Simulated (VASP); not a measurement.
# PtSe2 in VASP: single point with PBE

Aim: the single point of PtSe2 with PBE.

Everything below comes from runs of VASP 6.6.1. Logs are shortened: lines on timing, memory, paths and dates and some standing lists are left out, and cuts for length are marked.

## Step 1: The cell of the first run

The cell holds a sheet with vacuum, 3 atoms: a = 3.684 Å, b = 3.684 Å, c = 18.650 Å, α = 90.00°, β = 90.00°, γ = 120.00°.

## Step 2: Single point, PBE, non-collinear spin, zero start, spin-orbit coupling

The input, INCAR:

```
  ALGO = Normal
  DIPOL = 0.5 0.5 0.500
  EDIFF = 1E-6
  ENCUT = 400
  GGA = PE
  GGA_COMPAT = False
  IDIPOL = 3
  ISIF = 2
  ISMEAR = 0
  LASPH = True
  LCHARG = False
  LDIPOL = True
  LMAXMIX = 4
  LNONCOLLINEAR = True
  LORBIT = 11
  LORBMOM = True
  LREAL = False
  LSORBIT = True
  LWAVE = False
  MAGMOM = 0 0 0 0 0 0 0 0 0
  NBANDS = 35
  NELM = 200
  NELMDL = -8
  PREC = Accurate
  SIGMA = 0.03
```

The input, KPOINTS:

```
k-points
0
Gamma
  12 12 1
```

The input, POSCAR:

```
PtSe2
1.0
    3.6837148648      0.0000000000      0.0000000000
   -1.8418574324      3.1901906532      0.0000000000
    0.0000000000      0.0000000000     18.6496797159
Se Pt
2 1
Direct
    0.3333333333      0.6666666667      0.4289617903
    0.6666666667      0.3333333333      0.5710382097
    0.0000000000      0.0000000000      0.5000000000
```

Potentials or basis: VASP PAW PBE potentials, release 64 (Se, Pt).

On the command line:

```bash
$ cat potpaw_PBE.64/Se/POTCAR potpaw_PBE.64/Pt/POTCAR > POTCAR
$ mpirun -np 1 vasp_ncl > vasp.out
```

OUTCAR:

```text
EDIFF = 1E-6
   ENCUT = 400
   GGA = PE
   ISIF = 2
   ISMEAR = 0
   LASPH = True
   LNONCOLLINEAR = True
   LORBIT = 11
   LREAL = False
   LSORBIT = True
   NELM = 200
   NELMDL = -8
   PREC = Accurate

 ion  position               nearest neighbor table
   1  0.333  0.667  0.429-   3 2.51   3 2.51   3 2.51
   2  0.667  0.333  0.571-   3 2.51   3 2.51   3 2.51
   3  0.000  0.000  0.500-   1 2.51   2 2.51   1 2.51   2 2.51   2 2.51   1 2.51

  LATTYP: Found a hexagonal cell.
 ALAT       =     3.6837148648
 C/A-ratio  =     5.0627370468

  Lattice vectors:

 A1 = (   3.6837148648,   0.0000000000,   0.0000000000)
 A2 = (  -1.8418574324,   3.1901906532,   0.0000000000)
 A3 = (   0.0000000000,   0.0000000000,  18.6496797159)

Analysis of symmetry for initial positions (statically):
=====================================================================
 Subroutine PRICEL returns:
 Original cell was already a primitive cell.

 Routine SETGRP: Setting up the symmetry group for a
 hexagonal supercell.

 Subroutine GETGRP returns: Found 12 space group operations
 (whereof 12 operations were pure point group operations)
 out of a pool of 24 trial point group operations.

The static configuration has the point symmetry D_3d.

Analysis of symmetry for dynamics (positions and initial velocities):
=====================================================================
 Subroutine PRICEL returns:
 Original cell was already a primitive cell.

 Routine SETGRP: Setting up the symmetry group for a
 hexagonal supercell.

 Subroutine GETGRP returns: Found 12 space group operations
 (whereof 12 operations were pure point group operations)
 out of a pool of 24 trial point group operations.

The dynamic configuration has the point symmetry D_3d.

Analysis of structural, dynamic, and magnetic symmetry:
=====================================================================
 Subroutine PRICEL returns:
 Original cell was already a primitive cell.

 Routine SETGRP: Setting up the symmetry group for a
 hexagonal supercell.

 Subroutine GETGRP returns: Found 12 space group operations
 (whereof 12 operations were pure point group operations)
 out of a pool of 24 trial point group operations.

The overall configuration has the point symmetry D_3d.

 Subroutine INISYM returns: Found 12 space group operations
 (whereof 12 operations are pure point group operations),
 and found     1 'primitive' translations

----------------------------------------------------------------------------------------

                                     Primitive cell

  volume of cell :     219.1664

  direct lattice vectors                    reciprocal lattice vectors
     3.683714865  0.000000000  0.000000000     0.271465093  0.156730445  0.000000000
    -1.841857432  3.190190653  0.000000000     0.000000000  0.313460890  0.000000000
     0.000000000  0.000000000 18.649679716     0.000000000  0.000000000  0.053620224

  length of vectors
     3.683714865  3.683714865 18.649679716     0.313460890  0.313460890  0.053620224

  position of ions in fractional coordinates (direct lattice)
     0.333333333  0.666666667  0.428961790
     0.666666667  0.333333333  0.571038210
     0.000000000  0.000000000  0.500000000

  ion indices of the primitive-cell ions
   primitive index   ion index
                 1           1
                 2           2
                 3           3

----------------------------------------------------------------------------------------

 KPOINTS: k-points

Automatic generation of k-mesh.
 Grid dimensions read from file:
 generate k-points for:   12   12    1

 Generating k-lattice:

  Cartesian coordinates                     Fractional coordinates (reciprocal lattice)
     0.022622091  0.013060870  0.000000000     0.083333333  0.000000000  0.000000000
     0.000000000  0.026121741  0.000000000     0.000000000  0.083333333  0.000000000
     0.000000000  0.000000000  0.053620224     0.000000000  0.000000000  1.000000000

  Length of vectors
     0.026121741  0.026121741  0.053620224

  Shift w.r.t. Gamma in fractional coordinates (k-lattice)
     0.000000000  0.000000000  0.000000000

 Subroutine IBZKPT returns following result:
 ===========================================

 Found     19 irreducible k-points:

 Following reciprocal coordinates:
            Coordinates               Weight
  0.000000  0.000000  0.000000      1.000000
  0.083333 -0.000000  0.000000      6.000000
  0.166667 -0.000000  0.000000      6.000000
  0.250000 -0.000000  0.000000      6.000000
  0.333333 -0.000000  0.000000      6.000000
  0.416667 -0.000000  0.000000      6.000000
[... 11 lines left out ...]
  0.333333  0.250000  0.000000     12.000000
  0.333333  0.333333  0.000000      2.000000
[... 36 lines left out ...]
   IMIX   =      4    mixing-type and parameters
     AMIX     =   0.40;   BMIX     =  1.00
     AMIX_MAG =   1.60;   BMIX_MAG =  1.00
  volume/ion in A,a.u.               =      73.06       493.00
  Fermi-wavevector in a.u.,A,eV,Ry     =   0.760836  1.437772  7.876024  0.578871
  Thomas-Fermi vector in A             =   1.859942
   LORBIT       =     11    0 simple, 1 ext, 2 COOP (PROOUT), +10 PAW based schemes
   GGA     = PE    functional components
   LHFCALC =     F    Hartree Fock is set to
   AEXX    =    0.0000 exact exchange contribution
   IVDW    =     0    specifies the selected vdW correction
   LEPSILON=     F    determine dielectric tensor
   LRPA    =     F    only Hartree local field effects (RPA)
 Gauss-broadening in eV      SIGMA  =   0.03
  energy-cutoff  :      400.00
  volume of cell :      219.17
 maximum number of plane-waves:      8064
   NGX = 13   NGY = 13   NGZ = 61

 dipolmoment           0.000000      0.000000      0.000000 electrons x Angstroem

 number of electron      22.0000005 magnetization       0.0000000      0.0000000      0.0000000

 number of electron      22.0000005 magnetization       0.0000000      0.0000000     -0.0000000

 number of electron      22.0000005 magnetization      -0.0000000      0.0000000     -0.0000000

 number of electron      22.0000005 magnetization      -0.0000000     -0.0000000     -0.0000000

 dipolmoment           0.000000      0.000000     -0.000000 electrons x Angstroem

 Free energy of the ion-electron system (eV)
  ---------------------------------------------------
  ext. energy  EPLUGINS =         0.00000000
  ---------------------------------------------------
  free energy    TOTEN  =       -14.66947954 eV

  energy without entropy =      -14.66947954  energy(sigma->0) =      -14.66947954

 E-fermi :  -2.1685     XC(G=0):  -3.6387

 val. band max:       -2.3325113245   @ k =   0.0000   0.0000   0.0000
 cond. band min:      -1.1465299511   @ k =   0.2500  -0.0000   0.0000
 fundamental gap:      1.1859813734
 Fermi energy:        -2.1685243572

 k-point     1 :       0.0000    0.0000    0.0000
  band No.  band energies     occupation
      1     -16.7098      1.00000
      2     -16.7098      1.00000
      3     -14.9044      1.00000
      4     -14.9044      1.00000
      5      -8.0269      1.00000
      6      -8.0269      1.00000
[... 692 lines left out ...]
     33       6.2357      0.00000
     34       6.2357      0.00000
 [bands above 34 left out]

------------------------ aborting loop because EDIFF is reached ----------------------------------------

 vacuum level on the upper side and lower side of the slab       (xc-potential included)        -0.139        -0.139

  FORCE on cell =-STRESS in cart. coord.  units (eV):
  Direction    XX          YY          ZZ          XY          YZ          ZX
  --------------------------------------------------------------------------------------
  -------------------------------------------------------------------------------------
  Total        1.7311693      1.7311693      0.6651520      0.0000000      0.0000000      0.0000000
  in kB       12.6554064     12.6554064      4.8624760      0.0000000      0.0000000      0.0000000
  external PRESSURE =      10.0577630 kB  Pullay stress =       0.0000000 kB

 VOLUME and BASIS-vectors are now :
 -----------------------------------------------------------------------------
  energy-cutoff  :      400.00
  volume of cell :      219.17
      direct lattice vectors                 reciprocal lattice vectors
     3.683714865  0.000000000  0.000000000     0.271465093  0.156730445  0.000000000
    -1.841857432  3.190190653  0.000000000     0.000000000  0.313460890  0.000000000
     0.000000000  0.000000000 18.649679716     0.000000000  0.000000000  0.053620224

 POSITION                                       TOTAL-FORCE (eV/Angst)
 -----------------------------------------------------------------------------------
     -0.00000      2.12679      8.00000        -0.000000     -0.000000     -0.261813
      1.84186      1.06340     10.64968         0.000000      0.000000      0.261813
      0.00000      0.00000      9.32484         0.000000      0.000000      0.000000
 -----------------------------------------------------------------------------------
    total drift:                                0.000000      0.000000     -0.000000

  FREE ENERGIE OF THE ION-ELECTRON SYSTEM (eV)
  ---------------------------------------------------
  free  energy   TOTEN  =       -14.6694795392 eV

  energy  without entropy=      -14.6694795392  energy(sigma->0) =      -14.66947954

 vacuum level on the upper side and lower side of the slab         2.982         2.982

 orbital moment (x)

 # of ion     p       d       tot
 ----------------------------------------
  1        -0.000   0.000  -0.000
  2        -0.000   0.000  -0.000
  3        -0.000  -0.000  -0.000
 ----------------------------------------
           -0.000  -0.000  -0.000

 orbital moment (y)

 # of ion     p       d       tot
 ----------------------------------------
  1        -0.000   0.000  -0.000
  2        -0.000  -0.000  -0.000
  3         0.000   0.000   0.000
 ----------------------------------------
           -0.000  -0.000  -0.000

 orbital moment (z)

 # of ion     p       d       tot
 ----------------------------------------
  1         0.000  -0.000  -0.000
  2         0.000  -0.000  -0.000
  3         0.000   0.000   0.000
 ----------------------------------------
            0.000  -0.000  -0.000

 Spin-Orbit-Coupling matrix elements

 Ion:    1  E_soc:     -0.0291938
 l=   1
     0.0000000    -0.0050977    -0.0043803
    -0.0050977     0.0000000    -0.0050977
    -0.0043803    -0.0050977     0.0000000
 l=   2
     0.0000000     0.0000010     0.0000000     0.0000010    -0.0000108
     0.0000010     0.0000000    -0.0000065    -0.0000016     0.0000010
     0.0000000    -0.0000065     0.0000000    -0.0000065     0.0000000
     0.0000010    -0.0000016    -0.0000065     0.0000000     0.0000010
    -0.0000108     0.0000010     0.0000000     0.0000010     0.0000000
 l=   3
     0.0000000     0.0000000     0.0000000     0.0000000     0.0000000     0.0000000     0.0000000
     0.0000000     0.0000000     0.0000000     0.0000000     0.0000000     0.0000000     0.0000000
     0.0000000     0.0000000     0.0000000     0.0000000     0.0000000     0.0000000     0.0000000
     0.0000000     0.0000000     0.0000000     0.0000000     0.0000000     0.0000000     0.0000000
[... 29 lines left out ...]
 l=   2
     0.0000000    -0.0197341     0.0000000    -0.0197341    -0.0659138
    -0.0197341     0.0000000    -0.0494983    -0.0240976    -0.0197341
     0.0000000    -0.0494983     0.0000000    -0.0494983     0.0000000
    -0.0197341    -0.0240976    -0.0494983     0.0000000    -0.0197341
    -0.0659138    -0.0197341     0.0000000    -0.0197341     0.0000000
 l=   3
     0.0000000     0.0000000     0.0000000     0.0000000     0.0000000     0.0000000     0.0000000
     0.0000000     0.0000000     0.0000000     0.0000000     0.0000000     0.0000000     0.0000000
     0.0000000     0.0000000     0.0000000     0.0000000     0.0000000     0.0000000     0.0000000
     0.0000000     0.0000000     0.0000000     0.0000000     0.0000000     0.0000000     0.0000000
     0.0000000     0.0000000     0.0000000     0.0000000     0.0000000     0.0000000     0.0000000
     0.0000000     0.0000000     0.0000000     0.0000000     0.0000000     0.0000000     0.0000000
     0.0000000     0.0000000     0.0000000     0.0000000     0.0000000     0.0000000     0.0000000

 total charge

# of ion       s       p       d       tot
------------------------------------------
    1        1.477   2.261   0.058   3.796
    2        1.477   2.261   0.058   3.796
    3        0.686   0.732   7.984   9.402
--------------------------------------------------
tot          3.639   5.255   8.101  16.995

 magnetization (x)

# of ion       s       p       d       tot
------------------------------------------
    1        0.000   0.000   0.000   0.000
    2        0.000   0.000   0.000   0.000
    3        0.000  -0.000   0.000  -0.000
--------------------------------------------------
tot          0.000   0.000   0.000   0.000

 magnetization (y)

# of ion       s       p       d       tot
------------------------------------------
    1        0.000   0.000  -0.000  -0.000
    2        0.000   0.000  -0.000  -0.000
    3        0.000   0.000   0.000   0.000
--------------------------------------------------
tot          0.000   0.000  -0.000  -0.000

 magnetization (z)

# of ion       s       p       d       tot
------------------------------------------
    1        0.000   0.000   0.000   0.000
    2        0.000   0.000   0.000   0.000
    3       -0.000  -0.000   0.000  -0.000
--------------------------------------------------
tot         -0.000  -0.000   0.000  -0.000
```

Wall time 8.4 min (1 thread of Oxide Virtual Turin-like, shared host); peak memory 0.58 GiB.

Results:

| Item | Value |
| --- | --- |
| Free energy | -14.6695 eV |
| Largest force | 0.262 eV/Å |
| Net moment | 0.00 μB per cell |
| Valence electrons inside the program's atomic spheres | Se 3.80; Pt 9.40 |

Forces in eV/Å, atoms in the order of the input:
```
Se   0.000  0.000 -0.262
Se   0.000  0.000  0.262
Pt   0.000  0.000  0.000
```

Moments on the atoms (μB; x, y, z):
```
Se  0.00 0.00 0.00
Se  0.00 0.00 0.00
Pt  0.00 0.00 0.00
```
